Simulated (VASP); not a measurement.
# LiNbO3 (R-3) in VASP: further runs

LiNbO3 is run at these levels: LDA; tasks: single point.

Program: VASP 6.6.1. These are calculated values, not measurements. Logs are shortened: lines on timing, memory, paths and dates and some standing lists are left out, and cuts for length are marked.

## Step 1: The cell of the first run

Symmetry: R-3, No. 148, trigonal system. The conventional cell has a = 5.146 Å, b = 5.146 Å, c = 13.859 Å, α = 90.00°, β = 90.00°, γ = 120.00°. Within 2.8 Å of Li (site symmetry 3) lie 6 O at 2.10 to 2.19 Å. Within 2.5 Å of Nb (site symmetry 3) lie 6 O at 1.88 to 2.10 Å. O (site symmetry 1) has 2 Nb at 1.88 to 2.10 Å and 2 Li at 2.10 to 2.19 Å within 2.5 Å.

## Step 2: Single point, LDA

INCAR

```
SYSTEM = LiNbO3
PREC     = Accurate       ! precision mode
ENCUT    = 520            ! plane-wave cutoff, eV
EDIFF    = 1E-6           ! SCF threshold, eV
ISMEAR   = 0              ! smearing method
SIGMA    = 0.02           ! smearing width, eV
LREAL    = .False.        ! projectors in reciprocal space
LASPH    = .True.         ! aspherical terms in the spheres
NELM     = 60             ! most SCF steps
ALGO     = Normal         ! electronic algorithm
ISIF     = 2              ! what is computed and relaxed
LWAVE    = .False.        ! write WAVECAR
LCHARG   = .True.         ! write CHGCAR
GGA      = CA             ! functional
LELF     = .True.         ! ELF
LVHAR    = .True.       
NBANDS   = 45             ! bands
```

KPOINTS

```
regular mesh
0
Gamma
  6 6 6
  0 0 0
```

POSCAR

```
LiNbO3
1.0
    2.5728411689      1.4854305414      4.6197937252
   -2.5728411689      1.4854305414      4.6197937252
    0.0000000000     -2.9708610829      4.6197937252
Li Nb O
2 2 6
Direct
    0.3567148015      0.3567148015      0.3567148015
    0.6432851985      0.6432851985      0.6432851985
    0.1441166009      0.1441166009      0.1441166009
    0.8558833991      0.8558833991      0.8558833991
    0.5602157306      0.9564037440      0.2200140673
    0.2200140673      0.5602157306      0.9564037440
    0.9564037440      0.2200140673      0.5602157306
    0.4397842694      0.0435962560      0.7799859327
    0.7799859327      0.4397842694      0.0435962560
    0.0435962560      0.7799859327      0.4397842694
```

Potentials or basis: VASP PAW LDA potentials, release 64 (Li_sv, Nb_sv, O).

Command:

```console
> cat potpaw_LDA.64/Li_sv/POTCAR potpaw_LDA.64/Nb_sv/POTCAR potpaw_LDA.64/O/POTCAR > POTCAR
> mpirun -np 1 vasp_std > vasp.out
```

OUTCAR:

```text
SYSTEM = LiNbO3
   PREC = Accurate
   ENCUT = 520
   EDIFF = 1E-6
   ISMEAR = 0
   LREAL = .False.
   LASPH = .True.
   NELM = 60
   ISIF = 2
   GGA = CA

 ion  position               nearest neighbor table
   1  0.357  0.357  0.357-   9 2.10   8 2.10  10 2.10   7 2.19   6 2.19   5 2.19
   2  0.643  0.643  0.643-   6 2.10   5 2.10   7 2.10  10 2.19   9 2.19   8 2.19
   3  0.144  0.144  0.144-  10 1.88   8 1.88   9 1.88   6 2.10   7 2.10   5 2.10   4 3.04   4 3.04
                             4 3.04
   4  0.856  0.856  0.856-   7 1.88   5 1.88   6 1.88   9 2.10  10 2.10   8 2.10   3 3.04   3 3.04
                             3 3.04
   5  0.560  0.956  0.220-   4 1.88   2 2.10   3 2.10   1 2.19
   6  0.220  0.560  0.956-   4 1.88   2 2.10   3 2.10   1 2.19
   7  0.956  0.220  0.560-   4 1.88   2 2.10   3 2.10   1 2.19
   8  0.440  0.044  0.780-   3 1.88   1 2.10   4 2.10   2 2.19
   9  0.780  0.440  0.044-   3 1.88   1 2.10   4 2.10   2 2.19
  10  0.044  0.780  0.440-   3 1.88   1 2.10   4 2.10   2 2.19

  LATTYP: Found a trigonal (rhomboedric) cell.
 ALAT       =     5.4925867892
 COS(alpha) =     0.5611641569

  Lattice vectors:

 A1 = (   2.5728411689,   1.4854305414,   4.6197937252)
 A2 = (  -2.5728411689,   1.4854305414,   4.6197937252)
 A3 = (   0.0000000000,  -2.9708610829,   4.6197937252)

Analysis of symmetry for initial positions (statically):
=====================================================================
 Subroutine PRICEL returns:
 Original cell was already a primitive cell.

 Routine SETGRP: Setting up the symmetry group for a
 trigonal (rhombohedral) supercell.

 Subroutine GETGRP returns: Found  6 space group operations
 (whereof  6 operations were pure point group operations)
 out of a pool of 12 trial point group operations.

The static configuration has the point symmetry S_6 .

Analysis of symmetry for dynamics (positions and initial velocities):
=====================================================================
 Subroutine PRICEL returns:
 Original cell was already a primitive cell.

 Routine SETGRP: Setting up the symmetry group for a
 trigonal (rhombohedral) supercell.

 Subroutine GETGRP returns: Found  6 space group operations
 (whereof  6 operations were pure point group operations)
 out of a pool of 12 trial point group operations.

The dynamic configuration has the point symmetry S_6 .

 Subroutine INISYM returns: Found  6 space group operations
 (whereof  6 operations are pure point group operations),
 and found     1 'primitive' translations

----------------------------------------------------------------------------------------

                                     Primitive cell

  volume of cell :     105.9349

  direct lattice vectors                    reciprocal lattice vectors
     2.572841169  1.485430541  4.619793725     0.194337686  0.112200916  0.072153294
    -2.572841169  1.485430541  4.619793725    -0.194337686  0.112200916  0.072153294
     0.000000000 -2.970861083  4.619793725     0.000000000 -0.224401831  0.072153294

  length of vectors
     5.492586789  5.492586789  5.492586789     0.235716524  0.235716524  0.235716524

  position of ions in fractional coordinates (direct lattice)
     0.356714801  0.356714801  0.356714801
     0.643285199  0.643285199  0.643285199
     0.144116601  0.144116601  0.144116601
     0.855883399  0.855883399  0.855883399
     0.560215731  0.956403744  0.220014067
     0.220014067  0.560215731  0.956403744
     0.956403744  0.220014067  0.560215731
     0.439784269  0.043596256  0.779985933
     0.779985933  0.439784269  0.043596256
     0.043596256  0.779985933  0.439784269

  ion indices of the primitive-cell ions
   primitive index   ion index
                 1           1
                 2           2
                 3           3
                 4           4
                 5           5
                 6           6
                 7           7
                 8           8
                 9           9
                10          10

----------------------------------------------------------------------------------------

 KPOINTS: regular mesh

Automatic generation of k-mesh.
 Grid dimensions read from file:
 generate k-points for:    6    6    6

 Generating k-lattice:

  Cartesian coordinates                     Fractional coordinates (reciprocal lattice)
     0.032389614  0.018700153  0.012025549     0.166666667  0.000000000  0.000000000
    -0.032389614  0.018700153  0.012025549     0.000000000  0.166666667  0.000000000
     0.000000000 -0.037400305  0.012025549     0.000000000  0.000000000  0.166666667

  Length of vectors
     0.039286087  0.039286087  0.039286087

  Shift w.r.t. Gamma in fractional coordinates (k-lattice)
     0.000000000  0.000000000  0.000000000

 Subroutine IBZKPT returns following result:
 ===========================================

 Found     40 irreducible k-points:

 Following reciprocal coordinates:
            Coordinates               Weight
  0.000000  0.000000  0.000000      1.000000
  0.166667  0.000000 -0.000000      6.000000
  0.333333  0.000000  0.000000      6.000000
  0.500000  0.000000  0.000000      3.000000
  0.166667  0.166667 -0.000000      6.000000
  0.333333  0.166667  0.000000      6.000000
[... 16 lines left out ...]
  0.333333  0.333333  0.166667      6.000000
  0.500000  0.333333  0.166667      6.000000
 [... further k-points ...]
   k-points           NKPTS =     40   k-points in BZ     NKDIM =     40   number of bands    NBANDS=     45
   number of dos      NEDOS =    301   number of ions     NIONS =     10
   total plane-waves  NPLWV =  74088
   dimension x,y,z NGX =    42 NGY =   42 NGZ =   42
   dimension x,y,z NGXF=    84 NGYF=   84 NGZF=   84
   ions per type =               2   2   6
   NGX,Y,Z   is equivalent  to a cutoff of  12.71, 12.71, 12.71 a.u.
   NGXF,Y,Z  is equivalent  to a cutoff of  25.42, 25.42, 25.42 a.u.
 SYSTEM =  LiNbO3
   PREC   = accura    normal or accurate (medium, high low for compatibility)
   ISTART =      0    job   : 0-new  1-cont  2-samecut
   ICHARG =      2    charge: 1-file 2-atom 10-const
   ISPIN  =      1    spin polarized calculation?
   LNONCOLLINEAR =      F non collinear calculations
   LSORBIT =      F    spin-orbit coupling
   LASPH  =      T    aspherical Exc in radial PAW
   ENCUT  =  520.0 eV  38.22 Ry    6.18 a.u.  10.21 10.21 10.21*2*pi/ulx,y,z
   NELM   =     60;   NELMIN=  2; NELMDL= -5     # of ELM steps
   EDIFF  = 0.1E-05   stopping-criterion for ELM
   LREAL  =      F    real-space projection
   EDIFFG = 0.1E-04   stopping-criterion for IOM
   NSW    =      0    number of steps for IOM
   IBRION =     -1    ionic relax: 0-MD 1-quasi-New 2-CG
   NFREE  =      0    steps in history (QN), initial steepest desc. (CG)
   ISIF   =      2    stress and relaxation
   ISYM   =      2    0-nonsym 1-usesym 2-fastsym
   POTIM  = 0.5000    time-step for ionic-motion
   TEBEG  =    0.0;   TEEND  =   0.0 temperature during run
   PSTRESS=    0.0 pullay stress
   NELECT =      68.0000    total number of electrons
   NUPDOWN=      -1.0000    fix difference up-down
   EMIN   =  10.00;   EMAX   =-10.00  energy-range for DOS
   EFERMI =   0.00;   METHOD = LEGACY
   ISMEAR =     0;   SIGMA  =   0.02  broadening in eV -4-tet -1-fermi 0-gaus
   EFERMI_NEDOS =   21; number of points for ismear=-14 and -15
   IALGO  =     38    algorithm
   IMIX   =      4    mixing-type and parameters
     AMIX     =   0.40;   BMIX     =  1.00
     AMIX_MAG =   1.60;   BMIX_MAG =  1.00
  volume/ion in A,a.u.               =      10.59        71.49
  Fermi-wavevector in a.u.,A,eV,Ry     =   1.412206  2.668683 27.134453  1.994326
  Thomas-Fermi vector in A             =   2.533979
   LORBIT       =      0    0 simple, 1 ext, 2 COOP (PROOUT), +10 PAW based schemes
   GGA     = CA    functional components
   LHFCALC =     F    Hartree Fock is set to
   AEXX    =    0.0000 exact exchange contribution
   IVDW    =     0    specifies the selected vdW correction
   LEPSILON=     F    determine dielectric tensor
   LRPA    =     F    only Hartree local field effects (RPA)
 non-spin polarized calculation
 Gauss-broadening in eV      SIGMA  =   0.02
  energy-cutoff  :      520.00
  volume of cell :      105.93
 maximum number of plane-waves:      2892
 NGX is ok and might be reduce to    42
   NGX = 21   NGY = 21   NGZ = 21

 number of electron      67.9999995 magnetization

 Free energy of the ion-electron system (eV)
  ---------------------------------------------------
  ext. energy  EPLUGINS =         0.00000000
  ---------------------------------------------------
  free energy    TOTEN  =       -87.17961430 eV

  energy without entropy =      -87.17961430  energy(sigma->0) =      -87.17961430

 E-fermi :   3.2578     XC(G=0): -11.3022

 val. band max:        3.1594595307   @ k =  -0.3333  -0.3333   0.1667
 cond. band min:       7.1024153916   @ k =  -0.3333   0.1667   0.1667
 fundamental gap:      3.9429558609
 Fermi energy:         3.2577822154

 k-point     1 :       0.0000    0.0000    0.0000
  band No.  band energies     occupation
      1     -50.4378      2.00000
      2     -50.3346      2.00000
      3     -38.0071      2.00000
      4     -37.9928      2.00000
      5     -27.1855      2.00000
      6     -27.1855      2.00000
[... 37 lines left out ...]
     44      12.1209      0.00000
     45      12.1209      0.00000

 k-point     2 :       0.1667    0.0000   -0.0000
  band No.  band energies     occupation
      1     -50.4317      2.00000
      2     -50.3408      2.00000
      3     -38.0063      2.00000
      4     -37.9936      2.00000
      5     -27.1994      2.00000
      6     -27.1678      2.00000
[... 37 lines left out ...]
     44      12.1246      0.00000
     45      12.1496      0.00000

 k-point     3 :       0.3333    0.0000    0.0000
  band No.  band energies     occupation
      1     -50.4162      2.00000
      2     -50.3565      2.00000
      3     -38.0041      2.00000
      4     -37.9958      2.00000
      5     -27.2249      2.00000
      6     -27.1232      2.00000
[... 37 lines left out ...]
     44      12.1837      0.00000
     45      12.4263      0.00000

 k-point     4 :       0.5000    0.0000    0.0000
  band No.  band energies     occupation
      1     -50.4038      2.00000
      2     -50.3690      2.00000
      3     -38.0024      2.00000
      4     -37.9975      2.00000
      5     -27.2368      2.00000
      6     -27.0922      2.00000
[... 901 lines left out ...]
     44      12.0850      0.00000
     45      12.4218      0.00000

 k-point    23 :       0.3333    0.3333    0.1667
  band No.  band energies     occupation
      1     -50.4314      2.00000
      2     -50.3411      2.00000
      3     -38.0063      2.00000
      4     -37.9937      2.00000
      5     -27.2017      2.00000
      6     -27.1684      2.00000
[... 37 lines left out ...]
     44      12.0261      0.00000
     45      12.1824      0.00000

 k-point    24 :       0.5000    0.3333    0.1667
  band No.  band energies     occupation
      1     -50.4203      2.00000
      2     -50.3523      2.00000
      3     -38.0047      2.00000
      4     -37.9953      2.00000
      5     -27.2251      2.00000
      6     -27.1305      2.00000
[... 37 lines left out ...]
     44      11.9883      0.00000
     45      12.2353      0.00000

 [... further k-points ...]

------------------------ aborting loop because EDIFF is reached ----------------------------------------

  FORCE on cell =-STRESS in cart. coord.  units (eV):
  Direction    XX          YY          ZZ          XY          YZ          ZX
  --------------------------------------------------------------------------------------
  -------------------------------------------------------------------------------------
  Total        0.2062678      0.2062678      0.0551167     -0.0000000     -0.0000000     -0.0000000
  in kB        3.1196287      3.1196287      0.8335947     -0.0000003     -0.0000000     -0.0000000
  external PRESSURE =       2.3576174 kB  Pullay stress =       0.0000000 kB

 VOLUME and BASIS-vectors are now :
 -----------------------------------------------------------------------------
  energy-cutoff  :      520.00
  volume of cell :      105.93
      direct lattice vectors                 reciprocal lattice vectors
     2.572841169  1.485430541  4.619793725     0.194337686  0.112200916  0.072153294
    -2.572841169  1.485430541  4.619793725    -0.194337686  0.112200916  0.072153294
     0.000000000 -2.970861083  4.619793725     0.000000000 -0.224401831  0.072153294

 POSITION                                       TOTAL-FORCE (eV/Angst)
 -----------------------------------------------------------------------------------
      0.00000     -0.00000      4.94385        -0.000000      0.000000     -0.002847
      0.00000     -0.00000      8.91553        -0.000000     -0.000000      0.002847
      0.00000     -0.00000      1.99737        -0.000000     -0.000000      0.033567
      0.00000     -0.00000     11.86201        -0.000000      0.000000     -0.033567
     -1.01933      1.59920      8.02289        -0.014431     -0.038118      0.030194
     -0.87528     -1.68237      8.02289         0.040227      0.006562      0.030194
      1.89461      0.08316      8.02289        -0.025796      0.031557      0.030194
      1.01933     -1.59920      5.83649         0.014431      0.038118     -0.030194
      0.87528      1.68237      5.83649        -0.040227     -0.006562     -0.030194
     -1.89461     -0.08316      5.83649         0.025796     -0.031557     -0.030194
 -----------------------------------------------------------------------------------
    total drift:                               -0.000000     -0.000000      0.000000

  FREE ENERGIE OF THE ION-ELECTRON SYSTEM (eV)
  ---------------------------------------------------
  free  energy   TOTEN  =       -87.1796142988 eV

  energy  without entropy=      -87.1796142988  energy(sigma->0) =      -87.17961430
```

Run time: 3.2 min. Hardware: 1 thread of Intel Xeon 6975P-C (Granite Rapids), shared host; peak memory 0.3 GiB.

What came out:

- Free energy: -87.1796 eV
- Largest force: 0.051 eV/Å
- Band gap on the k mesh: 3.94 eV, indirect (least direct gap 3.95 eV)

Forces in eV/Å, atoms in the order of the input:
```
Li   0.000  0.000 -0.003
Li   0.000  0.000  0.003
Nb   0.000  0.000  0.034
Nb   0.000  0.000 -0.034
O   -0.014 -0.038  0.030
O    0.040  0.007  0.030
O   -0.026  0.032  0.030
O    0.014  0.038 -0.030
O   -0.040 -0.007 -0.030
O    0.026 -0.032 -0.030
```

Caveat: the cutoff is under 1.25 times the usual one of these potentials, so pressure, stress and relaxed cells hold a basis-set (Pulay) error.

## Step 3: Single point, LDA

INCAR

```
PREC     = Accurate       # precision mode
ENCUT    = 520            # plane-wave cutoff, eV
EDIFF    = 1E-7           # SCF threshold, eV
ISMEAR   = 0              # smearing method
SIGMA    = 0.05           # smearing width, eV
LREAL    = False          # projectors in reciprocal space
LASPH    = True           # aspherical terms in the spheres
NELM     = 60             # most SCF steps
ALGO     = Normal         # electronic algorithm
ISIF     = 2              # what is computed and relaxed
LWAVE    = False          # write WAVECAR
LCHARG   = False          # write CHGCAR
GGA      = CA             # functional
NBANDS   = 45             # bands
```

KPOINTS

```
Automatic mesh
0
Gamma
  6 6 6
```

POSCAR is that of step 2.

Potentials or basis: VASP PAW LDA potentials, release 64 (Li_sv, Nb_sv, O).

Command:

```console
> cat potpaw_LDA.64/Li_sv/POTCAR potpaw_LDA.64/Nb_sv/POTCAR potpaw_LDA.64/O/POTCAR > POTCAR
> mpirun -np 1 vasp_std > vasp.out
```

It took 3.5 min on 1 thread of Intel Xeon 6975P-C (Granite Rapids), shared host; peak memory 0.31 GiB.

The run converged. Its results:

```yaml
Free_energy: -87.1796 eV
Largest_force: 0.050 eV/Å
Band_gap_on_the_k_mesh: 3.94 eV, indirect (least direct gap 3.96 eV)
```

Forces on the atoms (eV/Å):
```
Li   0.000  0.000 -0.003
Li   0.000  0.000  0.003
Nb   0.000  0.000  0.033
Nb   0.000  0.000 -0.033
O   -0.014 -0.038  0.029
O    0.040  0.007  0.029
O   -0.026  0.031  0.029
O    0.014  0.038 -0.029
O   -0.040 -0.007 -0.029
O    0.026 -0.031 -0.029
```

Levels at points of the mesh, in eV from the valence-band top:
```csv
k point,band 32,band 33,band 34,band 35,band 36,band 37
"(0.00, 0.00, 0.00)",-0.33,-0.22,-0.22,4.39,4.76,4.87
"(0.50, 0.00, 0.00)",-0.26,-0.18,-0.13,3.97,4.05,4.77
"(0.50, 0.50, 0.00)",-0.33,-0.23,-0.08,3.96,4.47,4.76
"(0.50, 0.50, 0.50)",-0.37,-0.33,-0.33,4.35,4.91,4.91
```

Caveat: the cutoff is under 1.25 times the usual one of these potentials, so pressure, stress and relaxed cells hold a basis-set (Pulay) error. A k mesh can miss the band edges.

## Step 4: Single point, LDA

INCAR

```
SYSTEM = LiNbO3
PREC = Accurate ; ENCUT = 520
EDIFF = 1E-7 ; ISMEAR = 0
SIGMA = 0.05 ; LREAL = .FALSE.
LASPH = .TRUE. ; NELM = 100
ALGO = Normal ; ISIF = 2
LWAVE = .FALSE. ; LCHARG = .FALSE.
GGA = CA ; NBANDS = 45
```

KPOINTS

```
regular mesh
0
G
  6 6 6
  0 0 0
```

POSCAR is that of step 3.

Command:

```console
> cat potpaw_LDA.64/Li_sv/POTCAR potpaw_LDA.64/Nb_sv/POTCAR potpaw_LDA.64/O/POTCAR > POTCAR
> mpirun -np 1 vasp_std > vasp.out
```

Wall time 7.5 min (1 thread of AMD EPYC 7R43 (Zen 3), shared host); peak memory 0.27 GiB.

Results (log left out):

```yaml
Free_energy: -87.1796 eV
Largest_force: 0.050 eV/Å
Band_gap_on_the_k_mesh: 3.94 eV, indirect (least direct gap 3.96 eV)
```

Forces on the atoms (eV/Å):
```
Li   0.000  0.000 -0.003
Li   0.000  0.000  0.003
Nb   0.000  0.000  0.033
Nb   0.000  0.000 -0.033
O   -0.014 -0.038  0.029
O    0.040  0.007  0.029
O   -0.026  0.031  0.029
O    0.014  0.038 -0.029
O   -0.040 -0.007 -0.029
O    0.026 -0.031 -0.029
```

Levels at points of the mesh, in eV from the valence-band top:
```csv
k point,band 31,band 32,band 33,band 34,band 35,band 36,band 37,band 38
"(0.00, 0.00, 0.00)",-0.47,-0.33,-0.22,-0.22,4.39,4.76,4.87,4.87
"(0.50, 0.00, 0.00)",-0.40,-0.26,-0.18,-0.13,3.97,4.05,4.77,4.97
"(0.50, 0.50, 0.00)",-0.40,-0.33,-0.23,-0.08,3.96,4.47,4.76,4.95
"(0.50, 0.50, 0.50)",-0.37,-0.37,-0.33,-0.33,4.35,4.91,4.91,5.11
```

Caveat: the cutoff is under 1.25 times the usual one of these potentials, so pressure, stress and relaxed cells hold a basis-set (Pulay) error.
